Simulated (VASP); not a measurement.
SiH9C16: single point with PBE

The system is SiH9C16, a slab with vacuum.

```xyz
26
Lattice="5.0487 0.0000 0.0000 2.5244 4.3723 0.0000 0.0000 0.0000 15.7764" Properties=species:S:1:pos:R:3 pbc="T T T"
H     1.2622    0.7287    1.0000
H     3.7866    0.7287    1.0000
H     2.5244    2.9149    1.0000
H     5.0487    2.9149    1.0000
H     2.4861   -0.2521    5.7165
H     1.3881    2.1215    5.7008
H     3.8940    2.3541    5.6718
H     2.3793    5.1307    7.5293
H     1.4687    2.8292    7.2017
C     1.2622    0.7287    2.1000
C     3.7866    0.7287    2.1000
C     2.5244    2.9149    2.1000
C     5.0487    2.9149    2.1000
C     0.0000    1.4574    2.6153
C     2.5244    1.4574    2.6153
C     1.2622    3.6436    2.6153
C     3.7866    3.6436    2.6153
C     0.0398    1.4472    4.2303
C     2.5953    1.3955    4.1272
C     1.2955    3.5679    4.1922
C     3.7779    3.6824    4.1204
C     0.0002   -0.0311    4.7246
C     2.5356   -0.1653    4.6034
C     1.3934    2.0782    4.7440
C     3.7667    2.2160    4.5867
Si    2.3058    4.0038    6.5964
```

```yaml
Program: VASP 6.6.1
Task: single point
Functional: PBE
Potentials_or_basis: VASP PAW PBE potentials, release 64 (H, C, Si)
Cutoff: 520 eV
k_mesh: 2 × 2 × 1
Occupations: fermi-dirac, width 0.05 eV
Spin: collinear spin
Starting_moments: "[0.0, 0.0, 0.0, 0.0, 0.0, 0.0, 0.0, 0.0, 0.0, 0.0, 0.0, 0.0, 0.0, 0.0, 0.0, 0.0, 0.0, 0.0, 0.0, 0.0, 0.0, 0.0, 0.0, 0.0, 0.0, 1.0] μB"
Dipole_correction: no
Further_INCAR_settings: ALGO = Normal; EDIFF = 1e-06; NBANDS = 62; NELMDL = -8
```

```json
{
 "Largest force": "9.405 eV/Å",
 "Band gap on the k mesh": "1.05 eV (least direct gap 1.30 eV)",
 "Net moment": "1.00 μB per cell",
 "Site moments": "H +0.00, -0.00, -0.01 (each value once); C +0.00, -0.00, +0.01, -0.01, +0.02, +0.03 (each value once); Si +0.30 μB",
 "Valence electrons inside the program's atomic spheres": "H 0.70, 0.69, 0.68, 0.87, 0.59, 0.55 (each value once); C 2.59, 2.54, 2.58, 2.55, 2.49, 2.56, 2.63, 2.62, 2.69 (each value once); Si 1.70"
}
```

Forces in eV/Å, atoms in the order of the input:
```
H    0.042  0.027 -0.226
H    0.054 -0.055 -0.195
H    0.040 -0.063 -0.190
H   -0.036 -0.004 -0.172
H   -0.053  0.617  0.093
H    0.058 -0.289  6.181
H   -0.848 -0.461  0.640
H   -0.113  0.487  0.216
H    0.535  1.280 -0.201
C   -0.074  0.068  0.779
C    0.075  0.008  1.355
C   -0.056  0.091  0.976
C    0.079 -0.070  1.448
C    0.716 -0.397 -0.126
C    0.154 -0.438 -1.514
C    0.573 -0.838 -0.629
C   -0.521  0.633 -1.957
C   -0.502 -0.113 -0.804
C   -1.004 -0.593  1.884
C    0.282 -0.619 -1.207
C   -0.437 -2.924  0.080
C   -0.652  0.657 -0.802
C    1.043  3.513  1.129
C   -2.714  0.861 -8.964
C    2.682 -1.011  0.758
Si   0.678 -0.367  1.449
```

Levels at points of the mesh, in eV from the valence-band top:
Spin up:
```csv
k point,band 36,band 37,band 38,band 39,band 40,band 41,band 42,band 43
"(0.00, 0.00, 0.00)",-1.77,-0.72,-0.43,0.00,2.49,2.88,3.77,4.24
"(0.50, 0.00, 0.00)",-2.46,-2.27,-2.16,-0.25,2.48,4.04,4.10,4.29
"(0.50, 0.50, 0.00)",-2.50,-2.27,-2.16,-0.09,3.52,4.07,4.12,4.27
"(0.00, 0.50, 0.00)",-2.57,-2.44,-2.09,-0.06,3.36,3.93,4.07,4.13
```
Spin down:
| k point | band 36 | band 37 | band 38 | band 39 | band 40 | band 41 |
| --- | --- | --- | --- | --- | --- | --- |
| (0.00, 0.00, 0.00) | -1.76 | -0.71 | -0.42 | 1.60 | 2.64 | 3.10 |
| (0.50, 0.00, 0.00) | -2.43 | -2.25 | -2.14 | 1.05 | 2.95 | 4.06 |
| (0.50, 0.50, 0.00) | -2.44 | -2.26 | -2.14 | 1.39 | 3.92 | 4.09 |
| (0.00, 0.50, 0.00) | -2.56 | -2.39 | -2.07 | 1.50 | 3.79 | 4.07 |

It took 13 min on 1 thread of Oxide Virtual Turin-like Processor, with other jobs on the host, peak memory 0.62 GiB.

Caveat: the k points lie up to 0.72 Å⁻¹ apart; the atoms stand as in a frame of molecular dynamics; there is no dipole correction, which matters where the two faces differ.
